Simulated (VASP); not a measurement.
# LiAuO4 (P4/mmm) in VASP: a series of runs

LiAuO4 is run at these levels: PBEsol; tasks: single point, relaxation of cell and atoms.

Program: VASP 6.6.1. These are calculated values, not measurements. Logs are shortened: lines on timing, memory, paths and dates and some standing lists are left out, and cuts for length are marked.

### 1 The cell of the first run

The structure is tetragonal, space group P4/mmm (No. 123). Conventional cell: a = 3.431 Å, b = 3.431 Å, c = 4.953 Å, α = 90.00°, β = 90.00°, γ = 90.00°. Li (site symmetry 4/mmm) has 8 O at 2.14 Å within 2.8 Å. Au (site symmetry 4/mmm) has 8 O at 2.09 Å within 2.8 Å. Within 2.8 Å of O (site symmetry 2mm) lie 2 Au at 2.09 Å and 2 Li at 2.14 Å and 6 O at 2.39 to 2.56 Å.

### 2 Single point, PBEsol

The input, INCAR:

```
PREC = Accurate
ENCUT = 520
EDIFF = 1E-6
ISMEAR = 0
SIGMA = 0.1
LREAL = False
LASPH = True
NELM = 80
ALGO = Normal
ISIF = 2
LWAVE = False
LCHARG = False
GGA = PS
NBANDS = 28
```

The input, KPOINTS:

```
regular mesh
0
Gamma
  10 10 8
```

The input, POSCAR:

```
LiAuO4
1.0
    3.4310412232      0.0000000000      0.0000000000
    0.0000000000      3.4310412232      0.0000000000
    0.0000000000      0.0000000000      4.9534351262
Li Au O
1 1 4
Direct
    0.5000000000      0.5000000000      0.5000000000
    0.0000000000      0.0000000000      0.0000000000
    0.0000000000      0.5000000000      0.2415626888
    0.5000000000      0.0000000000      0.7584373112
    0.0000000000      0.5000000000      0.7584373112
    0.5000000000      0.0000000000      0.2415626888
```

Potentials or basis: VASP PAW PBE potentials, release 64 (Li_sv, Au, O).

On the command line:

```console
> cat potpaw_PBE.64/Li_sv/POTCAR potpaw_PBE.64/Au/POTCAR potpaw_PBE.64/O/POTCAR > POTCAR
> mpirun -np 1 vasp_std > vasp.out
```

OUTCAR:

```text
PREC = Accurate
   ENCUT = 520
   EDIFF = 1E-6
   ISMEAR = 0
   LREAL = False
   LASPH = True
   NELM = 80
   ISIF = 2
   GGA = PS

 ion  position               nearest neighbor table
   1  0.500  0.500  0.500-   3 2.14   4 2.14   5 2.14   6 2.14   4 2.14   6 2.14   3 2.14   5 2.14

   2  0.000  0.000  0.000-   3 2.09   4 2.09   5 2.09   6 2.09   3 2.09   5 2.09   4 2.09   6 2.09

   3  0.000  0.500  0.242-   2 2.09   2 2.09   1 2.14   1 2.14
   4  0.500  0.000  0.758-   2 2.09   2 2.09   1 2.14   1 2.14
   5  0.000  0.500  0.758-   2 2.09   2 2.09   1 2.14   1 2.14
   6  0.500  0.000  0.242-   2 2.09   2 2.09   1 2.14   1 2.14

  LATTYP: Found a simple tetragonal cell.
 ALAT       =     3.4310412232
 C/A-ratio  =     1.4437119242

  Lattice vectors:

 A1 = (   3.4310412232,   0.0000000000,   0.0000000000)
 A2 = (   0.0000000000,   3.4310412232,   0.0000000000)
 A3 = (   0.0000000000,   0.0000000000,   4.9534351262)

Analysis of symmetry for initial positions (statically):
=====================================================================
 Subroutine PRICEL returns:
 Original cell was already a primitive cell.

 Routine SETGRP: Setting up the symmetry group for a
 simple tetragonal supercell.

 Subroutine GETGRP returns: Found 16 space group operations
 (whereof 16 operations were pure point group operations)
 out of a pool of 16 trial point group operations.

The static configuration has the point symmetry D_4h.

Analysis of symmetry for dynamics (positions and initial velocities):
=====================================================================
 Subroutine PRICEL returns:
 Original cell was already a primitive cell.

 Routine SETGRP: Setting up the symmetry group for a
 simple tetragonal supercell.

 Subroutine GETGRP returns: Found 16 space group operations
 (whereof 16 operations were pure point group operations)
 out of a pool of 16 trial point group operations.

The dynamic configuration has the point symmetry D_4h.

 Subroutine INISYM returns: Found 16 space group operations
 (whereof 16 operations are pure point group operations),
 and found     1 'primitive' translations

----------------------------------------------------------------------------------------

                                     Primitive cell

  volume of cell :      58.3121

  direct lattice vectors                    reciprocal lattice vectors
[... 91 lines left out ...]
   LSORBIT =      F    spin-orbit coupling
   LASPH  =      T    aspherical Exc in radial PAW
   ENCUT  =  520.0 eV  38.22 Ry    6.18 a.u.   6.38  6.38  9.21*2*pi/ulx,y,z
   NELM   =     80;   NELMIN=  2; NELMDL= -5     # of ELM steps
   EDIFF  = 0.1E-05   stopping-criterion for ELM
   LREAL  =      F    real-space projection
   EDIFFG = 0.1E-04   stopping-criterion for IOM
   NSW    =      0    number of steps for IOM
   IBRION =     -1    ionic relax: 0-MD 1-quasi-New 2-CG
   NFREE  =      0    steps in history (QN), initial steepest desc. (CG)
   ISIF   =      2    stress and relaxation
   ISYM   =      2    0-nonsym 1-usesym 2-fastsym
   POTIM  = 0.5000    time-step for ionic-motion
   TEBEG  =    0.0;   TEEND  =   0.0 temperature during run
   PSTRESS=    0.0 pullay stress
   NELECT =      38.0000    total number of electrons
   NUPDOWN=      -1.0000    fix difference up-down
   EMIN   =  10.00;   EMAX   =-10.00  energy-range for DOS
   EFERMI =   0.00;   METHOD = LEGACY
   ISMEAR =     0;   SIGMA  =   0.10  broadening in eV -4-tet -1-fermi 0-gaus
   EFERMI_NEDOS =   21; number of points for ismear=-14 and -15
   IALGO  =     38    algorithm
   IMIX   =      4    mixing-type and parameters
     AMIX     =   0.40;   BMIX     =  1.00
     AMIX_MAG =   1.60;   BMIX_MAG =  1.00
  volume/ion in A,a.u.               =       9.72        65.58
  Fermi-wavevector in a.u.,A,eV,Ry     =   1.419330  2.682144 27.408887  2.014496
  Thomas-Fermi vector in A             =   2.540361
   LORBIT       =      0    0 simple, 1 ext, 2 COOP (PROOUT), +10 PAW based schemes
   GGA     = PS    functional components
   LHFCALC =     F    Hartree Fock is set to
   AEXX    =    0.0000 exact exchange contribution
   IVDW    =     0    specifies the selected vdW correction
   LEPSILON=     F    determine dielectric tensor
   LRPA    =     F    only Hartree local field effects (RPA)
 non-spin polarized calculation
 Gauss-broadening in eV      SIGMA  =   0.10
  energy-cutoff  :      520.00
  volume of cell :       58.31
 maximum number of plane-waves:      1602
 NGX is ok and might be reduce to    28
   NGX = 13   NGY = 13   NGZ = 19

 number of electron      37.9999985 magnetization

 Free energy of the ion-electron system (eV)
  ---------------------------------------------------
  ext. energy  EPLUGINS =         0.00000000
  ---------------------------------------------------
  free energy    TOTEN  =       -26.65297384 eV

  energy without entropy =      -26.63800227  energy(sigma->0) =      -26.64548805

 E-fermi :   3.9758     XC(G=0): -11.5134

 val. band max:        3.9721095355   @ k =   0.3000   0.1000   0.3750
 cond. band min:       3.9763541546   @ k =   0.5000   0.4000   0.2500
 fundamental gap:      0.0042446191
 Fermi energy:         3.9758185779

 k-point     1 :       0.0000    0.0000    0.0000
  band No.  band energies     occupation
      1     -38.0089      2.00000
      2     -15.6853      2.00000
      3     -13.9751      2.00000
      4     -13.4070      2.00000
      5     -11.8061      2.00000
      6      -4.1820      2.00000
[... 733 lines left out ...]
     27      17.0910      0.00000
     28      17.4693      0.00000

 [... further k-points ...]
[... 5 lines left out ...]
  --------------------------------------------------------------------------------------
  -------------------------------------------------------------------------------------
  Total        0.1134600      0.1134600      0.1407038      0.0000000      0.0000000      0.0000000
  in kB        3.1174184      3.1174184      3.8659653      0.0000000      0.0000000      0.0000000
  external PRESSURE =       3.3669341 kB  Pullay stress =       0.0000000 kB

 VOLUME and BASIS-vectors are now :
 -----------------------------------------------------------------------------
  energy-cutoff  :      520.00
  volume of cell :       58.31
      direct lattice vectors                 reciprocal lattice vectors
     3.431041223  0.000000000  0.000000000     0.291456714  0.000000000  0.000000000
     0.000000000  3.431041223  0.000000000     0.000000000  0.291456714  0.000000000
     0.000000000  0.000000000  4.953435126     0.000000000  0.000000000  0.201880104

 POSITION                                       TOTAL-FORCE (eV/Angst)
 -----------------------------------------------------------------------------------
      1.71552      1.71552      2.47672         0.000000     -0.000000      0.000000
      0.00000      0.00000      0.00000         0.000000     -0.000000      0.000000
      0.00000      1.71552      1.19657         0.000000      0.000000      0.058741
      1.71552      0.00000      3.75687        -0.000000     -0.000000     -0.058741
      0.00000      1.71552      3.75687         0.000000      0.000000     -0.058741
      1.71552      0.00000      1.19657         0.000000     -0.000000      0.058741
 -----------------------------------------------------------------------------------
    total drift:                                0.000000     -0.000000     -0.000000

  FREE ENERGIE OF THE ION-ELECTRON SYSTEM (eV)
  ---------------------------------------------------
  free  energy   TOTEN  =       -26.6529738353 eV

  energy  without entropy=      -26.6380022712  energy(sigma->0) =      -26.64548805
```

Run time: 4.1 min. Hardware: 1 thread of Oxide Virtual Turin-like, shared host; peak memory 0.25 GiB.

What came out:

```yaml
Free_energy: -26.6530 eV
Largest_force: 0.059 eV/Å
Band_gap_on_the_k_mesh: zero (band 19 reaches 4.64 eV, above the bottom of band 20 at 3.70 eV)
```

Forces in eV/Å, atoms in the order of the input:
```
Li   0.000  0.000  0.000
Au   0.000  0.000  0.000
O    0.000  0.000  0.059
O    0.000  0.000 -0.059
O    0.000  0.000 -0.059
O    0.000  0.000  0.059
```

Caveat: the cutoff is under 1.25 times the usual one of these potentials, so pressure, stress and relaxed cells hold a basis-set (Pulay) error; the PAW data sets were made with another functional, which shifts forces and pressure a little; spin-orbit coupling is left out, which moves the levels of the heavy elements.

### 3 Single point, PBEsol

This run uses another cell than the first one, of 9.75 Å³/atom, 1.003 times its volume.

The input, INCAR:

```
SYSTEM = LiAuO4
  PREC = Accurate
  ENCUT = 520
  EDIFF = 1E-6
  ISMEAR = -1
  SIGMA = 0.15
  LREAL = .FALSE.
  LASPH = .TRUE.
  NELM = 80
  ALGO = Normal
  ISIF = 2
  LWAVE = .FALSE.
  LCHARG = .FALSE.
  GGA = PS
  NBANDS = 28
```

The input, KPOINTS:

```
Automatic mesh
0
G
  10 10 8
  0 0 0
```

The input, POSCAR:

```
LiAuO4
1.0
    3.4341817514      0.0000000000      0.0000000000
    0.0000000000      3.4341817514      0.0000000000
    0.0000000000      0.0000000000      4.9590997998
Li Au O
1 1 4
Direct
    0.5000000000      0.5000000000      0.5000000000
    0.0000000000      0.0000000000      0.0000000000
    0.0000000000      0.5000000000      0.2416088615
    0.5000000000      0.0000000000      0.7583911385
    0.0000000000      0.5000000000      0.7583911385
    0.5000000000      0.0000000000      0.2416088615
```

Potentials or basis: VASP PAW PBE potentials, release 64 (Li_sv, Au, O).

On the command line:

```console
> cat potpaw_PBE.64/Li_sv/POTCAR potpaw_PBE.64/Au/POTCAR potpaw_PBE.64/O/POTCAR > POTCAR
> mpirun -np 1 vasp_std > vasp.out
```

Wall time 6.1 min (1 thread of Oxide Virtual Turin-like, shared host); peak memory 0.24 GiB.

The run converged. Its results:

```yaml
Free_energy: -26.7511 eV
Largest_force: 0.057 eV/Å
Band_gap_on_the_k_mesh: zero (band 19 reaches 4.61 eV, above the bottom of band 20 at 3.67 eV)
```

Forces in eV/Å, atoms in the order of the input:
```
Li   0.000  0.000  0.000
Au   0.000  0.000  0.000
O    0.000  0.000  0.057
O    0.000  0.000 -0.057
O    0.000  0.000 -0.057
O    0.000  0.000  0.057
```

Levels at points of the mesh, in eV from the Fermi level:
```csv
k point,band 16,band 17,band 18,band 19,band 20,band 21,band 22,band 23
"(0.00, 0.00, 0.00)",-0.94,-0.83,-0.83,-0.09,0.50,1.64,1.64,5.70
"(0.50, 0.00, 0.00)",-1.83,-1.54,-1.15,-0.57,-0.09,0.82,1.56,8.58
"(0.50, 0.50, 0.00)",-2.25,-0.67,0.27,0.68,0.68,0.69,1.50,8.14
"(0.00, 0.00, 0.50)",-1.38,-1.38,-0.63,-0.63,1.29,1.41,1.41,7.06
"(0.50, 0.00, 0.50)",-2.40,-2.20,-1.98,-0.77,-0.19,0.94,1.29,8.88
"(0.50, 0.50, 0.50)",-2.12,-0.78,-0.65,-0.65,0.42,0.54,1.62,9.28
```

Caveat: the cutoff is under 1.25 times the usual one of these potentials, so pressure, stress and relaxed cells hold a basis-set (Pulay) error; the PAW data sets were made with another functional, which shifts forces and pressure a little; spin-orbit coupling is left out, which moves the levels of the heavy elements.

(Part 1 of 2 ends here.)
